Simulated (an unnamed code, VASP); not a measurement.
# ScBBr6: VASP beside the unnamed code

```xyz
16
Lattice="6.8075 0.0000 0.0000 0.0000 6.8075 0.0000 0.0000 0.0000 12.3478" Properties=species:S:1:pos:R:3 pbc="T T T"
Sc    3.4038    3.4038    6.1739
Sc    0.0000    0.0000    0.0000
B     3.4038    3.4038    0.0000
B     0.0000    0.0000    6.1739
Br    4.8645    5.8888    6.1739
Br    0.9188    4.8645    6.1739
Br    3.4038    3.4038    8.6553
Br    4.3225    5.3468    0.0000
Br    1.4607    4.3225    0.0000
Br    3.4038    3.4038    3.6924
Br    1.9431    0.9188    6.1739
Br    5.8888    1.9431    6.1739
Br    0.0000    0.0000    9.8663
Br    2.4850    1.4607    0.0000
Br    5.3468    2.4850    0.0000
Br    0.0000    0.0000    2.4814
```

Alike in both runs: functional PBE; k mesh 4 × 4 × 2; occupations gaussian, width 0.1 eV; no spin polarisation.

The unnamed code relaxed the structure, and its values are those at the end. VASP's run is a single point on that final structure, the one shown.

|  | VASP | unnamed code |
| --- | --- | --- |
| version | VASP 6.6.1 | unnamed code |
| potentials or method | VASP PAW PBE potentials, release 64 (Sc_sv, B, Br) | scalar-relativistic, plane waves, PAW |
| plane-wave cutoff (eV) | 520 | 420 |
| valence electrons in the cell | 112 | 112 |

|  | VASP | unnamed code | unnamed code less VASP |
| --- | --- | --- | --- |
| gap on the k mesh at the Fermi level (eV) | 1.19 | 1.20 | +0.004 |
| least direct gap on the mesh (eV) | 1.50 | 1.50 | +0.003 |
| pressure (GPa) | 0.0 | 0.0 | -0.05 |
| rms of the force components (eV/Å) | 0.006 | 0.011 | +0.0048 |

Cost of the runs:

- unnamed code: 22 min of wall time on 1 thread of an Intel Xeon at 2.5 GHz (Skylake/Cascade Lake), started by `dft run input.yaml --threads 1 --pin off --max-ram 2560MiB --backend cpu --events-out ev --progress --plain --runs-dir out`.

Each run was timed once on a host shared with other jobs, which can slow it. The unnamed code's time covers its whole relaxation, of 17 steps. The unnamed code was a development build. These times show the scale of the cost.
